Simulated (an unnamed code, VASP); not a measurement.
**YNb6C in VASP and in the unnamed code**

File INCAR:

```
ALGO     = Normal         # electronic algorithm
EDIFF    = 1E-7           # SCF threshold, eV
EDIFFG   = -0.01          # ionic threshold
ENCUT    = 600            # plane-wave cutoff, eV
GGA      = PE             # functional
IBRION   = 2              # ionic algorithm
ISIF     = 3              # what is computed and relaxed
ISMEAR   = 0              # smearing method
LASPH    = T              # aspherical terms in the spheres
LCHARG   = F              # write CHGCAR
LREAL    = F              # projectors in reciprocal space
LWAVE    = F              # write WAVECAR
NELM     = 100            # most SCF steps
NSW      = 100            # ionic steps
PREC     = Accurate       # precision mode
SIGMA    = 0.1            # smearing width, eV
```

The input KPOINTS:

```
k-points
0
Gamma
  6 6 6
```

Contents of POSCAR:

```
YNb6C
1.0
    6.3208375923      0.0000000000      0.0000000000
    0.0000000000      6.3208375923      0.0000000000
    0.0000000000      0.0000000000      6.3208375923
Y Nb C
1 6 1
Direct
    0.0000000000      0.0000000000      0.0000000000
    0.1675999724      0.5000000000      0.5000000000
    0.8324000276      0.5000000000      0.5000000000
    0.5000000000      0.1675999724      0.5000000000
    0.5000000000      0.8324000276      0.5000000000
    0.5000000000      0.5000000000      0.1675999724
    0.5000000000      0.5000000000      0.8324000276
    0.5000000000      0.5000000000      0.5000000000
```

Input for the unnamed code:

```yaml
crystal:
  lattice:
    - [6.3208375923, 0.0, 0.0]
    - [0.0, 6.3208375923, 0.0]
    - [0.0, 0.0, 6.3208375923]
  atoms:
    - { symbol: "Y", position: [0.0, 0.0, 0.0] }
    - { symbol: Nb, position: [0.1675999724, 0.5, 0.5] }
    - { symbol: Nb, position: [0.8324000276, 0.5, 0.5] }
    - { symbol: Nb, position: [0.5, 0.1675999724, 0.5] }
    - { symbol: Nb, position: [0.5, 0.8324000276, 0.5] }
    - { symbol: Nb, position: [0.5, 0.5, 0.1675999724] }
    - { symbol: Nb, position: [0.5, 0.5, 0.8324000276] }
    - { symbol: C, position: [0.5, 0.5, 0.5] }
basis:
  ecutwfc: 420
kpoints:
  mp_grid: { grid: [6, 6, 6] }
hamiltonian:
  xc: pbe
scf:
  occupations: { method: gaussian, width: 0.1 }
output:
  forces: true
  stress: true
  eigenvalues: true
relax:
  adjacent_minimum: "off"
  f_tol: 0.01
  max_steps: 80
  cell: { stress_tol: 0.05 }
```

Alike in both runs: task relaxation of cell and atoms; functional PBE; k mesh 6 × 6 × 6; occupations gaussian, width 0.1 eV; no spin polarisation.

```csv
,VASP,unnamed code
version,VASP 6.6.1,unnamed code
potentials or method,"VASP PAW PBE potentials, release 64 (Y_sv, Nb_sv, C)","scalar-relativistic, plane waves, PAW"
plane-wave cutoff (eV),600,420
valence electrons in the cell,93,93
```

The unnamed code gave:

- gap on the k mesh at the Fermi level, each at its own relaxed structure (eV): none
- relaxed volume (Å³/atom): 31.57
- relaxed length of the cell vector where the two differ most in proportion (Å): 6.321

Task: What did VASP give for the same quantities?

Result: gap on the k mesh at the Fermi level, each at its own relaxed structure (eV): none; relaxed volume (Å³/atom): 31.50; relaxed length of the cell vector where the two differ most in proportion (Å): 6.316.

A gap of «none» marks a metal or a gap that the smearing closes.

Cost of the runs:

- unnamed code: 47 s of wall time on 1 thread of an Arm Neoverse V1, started by `dft run input.yaml --threads 1 --pin off --max-ram 2560MiB --backend cpu --events-out ev --progress --plain --runs-dir out`.

Each time is that of a single run on a host shared with other jobs, which can slow it. The unnamed code's time covers its whole relaxation, of 2 steps. The unnamed code was a development build.
